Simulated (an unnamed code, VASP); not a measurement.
## One calculation of Ga, two programs

Contents of INCAR:

```
SYSTEM = Ga
PREC = Accurate
ENCUT = 520
EDIFF = 1E-7
ISMEAR = 0
SIGMA = 0.1
LREAL = .FALSE.
LASPH = .TRUE.
NELM = 60
ALGO = Fast
ISIF = 2
LWAVE = .FALSE.
LCHARG = .FALSE.
GGA = PE
NBANDS = 20
```

File KPOINTS:

```
Automatic mesh
0
G
  16 12 10
  0 0 0
```

POSCAR

```
Ga
1.0
    2.8644420326      0.0000000000     -0.0168094536
    0.0000000000      3.3256479800      0.0000000000
   -1.4091648781      0.0000000000      4.1016293015
Ga
2
Direct
    0.9083354491      0.2500000000      0.2154564335
    0.0916645509      0.7500000000      0.7845435665
```

Input for the unnamed code:

```yaml
crystal:
  lattice:
    - [2.8644420326, 0.0, -0.0168094536]
    - [0.0, 3.32564798, 0.0]
    - [-1.4091648781, 0.0, 4.1016293015]
  atoms:
    - { symbol: Ga, position: [0.9083354491, 0.25, 0.2154564335] }
    - { symbol: Ga, position: [0.0916645509, 0.75, 0.7845435665] }
basis:
  ecutwfc: 420
kpoints:
  mp_grid: { grid: [16, 12, 10] }
hamiltonian:
  xc: pbe
scf:
  occupations: { method: gaussian, width: 0.1 }
output:
  forces: true
  stress: true
  eigenvalues: true
```

Alike in both runs: task single point; functional PBE; k mesh 16 × 12 × 10; occupations gaussian, width 0.1 eV; no spin polarisation.

|  | VASP | unnamed code |
| --- | --- | --- |
| version | VASP 6.6.1 | unnamed code |
| potentials or method | VASP PAW PBE potentials, release 64 (Ga_d) | scalar-relativistic, plane waves, PAW |
| plane-wave cutoff (eV) | 520 | 420 |
| valence electrons in the cell | 26 | 26 |

|  | VASP | unnamed code | unnamed code less VASP |
| --- | --- | --- | --- |
| gap on the k mesh at the Fermi level (eV) | none | none | - |
| pressure (GPa) | 0.3 | 0.2 | -0.12 |
| traceless stress, the component that is largest in VASP (GPa) | 0.92 | 0.93 | +0.007 |
| rms of the force components (eV/Å) | 0.370 | 0.367 | -0.0036 |

Atom by atom the forces differ by 0.004 eV/Å (rms over components). A gap of «none» marks a metal or a gap that the smearing closes.

Run times:

- unnamed code: 43 s of wall time on 1 thread (processor not recorded), started by `dft run input.yaml --threads 1 --pin off --max-ram 1331MiB --backend cpu --events-out ev --progress --plain --runs-dir out`.

Each run was timed once on a shared host, so it is rough. A run may also have computed things that aren't shown. The unnamed code was a development build.
